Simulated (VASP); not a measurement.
Set up this calculation in VASP 6.6.1, as the native input.

```
Task                   : single point
Functional             : PBE
Potentials or basis    : VASP PAW PBE potentials, release 64 (Mg_sv, W_sv, Cl, O)
Cutoff                 : 840 eV
k mesh                 : 6 × 6 × 4
Occupations            : gaussian, width 0.1 eV
Spin                   : no spin polarisation
Dipole correction      : no
Further INCAR settings : ALGO = Normal; EDIFF = 1e-06; NBANDS = 38
```

The structure of MgWCl4O lies in POSCAR:

```
MgWCl4O
1.0
    6.2541111396     -1.9592538277      0.0000000000
    6.2541111396      1.9592538277      0.0000000000
   -6.2442821969      0.0000000000      6.2584942138
Mg W Cl O
1 1 4 1
Direct
    0.3134920000      0.6865080000      0.5000000000
    0.0588690000      0.9411310000      0.0000000000
    0.3640670000      0.1820710000      0.1933380000
    0.8179290000      0.6359330000      0.8066620000
    0.9518300000      0.8879640000      0.6467010000
    0.1120360000      0.0481700000      0.3532990000
    0.5590445000      0.4409555000      0.0000000000
```

One way to write it, as run:

INCAR

```
  PREC = Accurate
  ENCUT = 840
  EDIFF = 1E-6
  ISMEAR = 0
  SIGMA = 0.1
  LREAL = False
  LASPH = True
  NELM = 120
  ALGO = Normal
  ISIF = 2
  LWAVE = False
  LCHARG = False
  GGA = PE
  NBANDS = 38
  GGA_COMPAT = False
```

KPOINTS

```
Automatic mesh
0
Gamma
  6 6 4
```

Potentials or basis: VASP PAW PBE potentials, release 64 (Mg_sv, W_sv, Cl, O).

Run with:

```bash
$ cat potpaw_PBE.64/Mg_sv/POTCAR potpaw_PBE.64/W_sv/POTCAR potpaw_PBE.64/Cl/POTCAR potpaw_PBE.64/O/POTCAR > POTCAR
$ mpirun -np 1 vasp_std > vasp.out
```

Results of the run:

| Quantity | Value |
| --- | --- |
| Pressure | -3.9 GPa |
| Largest force | 0.592 eV/Å |
| Band gap on the k mesh | zero (bands 29 and 30 overlap by 0.30 eV) |

Caveat: the cell stands under tension; spin-orbit coupling is left out, which moves the levels of the heavy elements.

Wall time 11 min on 1 thread of Intel(R) Xeon(R) Platinum 8488C (Sapphire Rapids), with other jobs on the host, peak memory 1 GiB.
